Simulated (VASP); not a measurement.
Write the native input for VASP 6.6.1 that does the following.

* Task: single point
* Functional: PBE
* Potentials or basis: VASP PAW PBE potentials, release 64 (Ba_sv, Pt, Pb_d, Se)
* Cutoff: 500 eV
* k mesh: 2 × 2 × 3
* Occupations: gaussian, width 0.15 eV
* Spin: no spin polarisation
* Dipole correction: no
* Further INCAR settings: ALGO = Normal; EDIFF = 1e-06; NBANDS = 35

The structure of BaPtPbSe3 lies in POSCAR:

```
BaPtPbSe3
1.0
    6.9183537019      0.0000000000      0.0000000000
   -3.4591768510      5.9914700582      0.0000000000
    0.0000000000      0.0000000000      4.0188127843
Ba Pt Pb Se
1 1 1 3
Direct
    0.6666666667      0.3333333333      0.0000000000
    0.0000000000      0.0000000000      0.0000000000
    0.3333333333      0.6666666667      0.0000000000
    0.7005428226      0.8502714113      0.5000000000
    0.1497285887      0.8502714113      0.5000000000
    0.1497285887      0.2994571774      0.5000000000
```

The cell was generated, and may not be a known phase.

These files were run (other wordings do the same):

INCAR

```
  PREC = Accurate
  ENCUT = 500
  EDIFF = 1E-6
  ISMEAR = 0
  SIGMA = 0.15
  LREAL = False
  LASPH = True
  NELM = 120
  ALGO = Normal
  ISIF = 2
  LWAVE = False
  LCHARG = False
  GGA = PE
  NBANDS = 35
  GGA_COMPAT = False
```

KPOINTS

```
regular mesh
0
Gamma
  2 2 3
```

Potentials or basis: VASP PAW PBE potentials, release 64 (Ba_sv, Pt, Pb_d, Se).

Command:

```sh
$ cat potpaw_PBE.64/Ba_sv/POTCAR potpaw_PBE.64/Pt/POTCAR potpaw_PBE.64/Pb_d/POTCAR potpaw_PBE.64/Se/POTCAR > POTCAR
$ mpirun -np 1 vasp_std > vasp.out
```

Results of the run:

| Property | Result |
| --- | --- |
| Pressure | -0.1 GPa |
| Band gap on the k mesh | zero (filled and empty bands touch) |

Caveat: the k points lie up to 0.52 Å⁻¹ apart; spin-orbit coupling is left out, which moves the levels of the heavy elements.

Wall time 68 s on 1 thread of Intel Xeon 8259CL, with other jobs on the host, peak memory 0.24 GiB.
